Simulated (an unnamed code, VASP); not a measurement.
P in VASP and in the unnamed code

```xyz
4
Lattice="1.6367 -5.4284 0.0000 1.6367 5.4284 0.0000 0.0000 0.0000 4.5131" Properties=species:S:1:pos:R:3 pbc="T T T"
P     1.6367   -4.3877    2.6574
P     1.6367    4.3877    1.8557
P     1.6367   -1.0407    0.4008
P     1.6367    1.0407    4.1123
```

Change from the starting cell: volume scaled by 0.98.

Alike in both runs: task single point; functional PBEsol; k mesh 8 × 8 × 6; occupations gaussian, width 0.1 eV; collinear spin.

|  | VASP | unnamed code |
| --- | --- | --- |
| version | VASP 6.6.1 | unnamed code |
| potentials or method | VASP PAW PBE potentials, release 64 (P), cutoff 520 eV | all-electron LAPW, scalar-relativistic |

```csv
,VASP,unnamed code,unnamed code less VASP
gap on the k mesh at the Fermi level (eV),0.01,0.02,+0.006
least direct gap on the mesh (eV),0.01,0.02,+0.006
pressure (GPa),0.9,1.0,+0.13
"traceless stress, the component that is largest in VASP (GPa)",0.05,0.06,+0.008
rms of the force components (eV/Å),0.257,0.268,+0.0109
net moment per atom (μB),0.00,0.00,0.000
```

VASP's potentials were made for PBE, not for PBEsol. Atom by atom the forces differ by 0.011 eV/Å (rms over components). The unnamed code ran all-electron here, and VASP with PAW potentials.

Run times:

|  | VASP | unnamed code |
| --- | --- | --- |
| wall time | not given | 120 s |
| run on | 1 core | 2 threads |
| processor | Intel Xeon 6975P-C (Granite Rapids) | Arm Neoverse V2 |
| launch command | `mpirun -np 1 vasp_std > vasp.out` | `dft run input.yaml --threads 2 --pin off --max-ram 6144MiB --backend cpu --events-out ev --progress --plain --runs-dir out` |

Each time is that of a single run on a shared host, so it is rough. A time includes anything else that the run computed. The unnamed code was a development build.
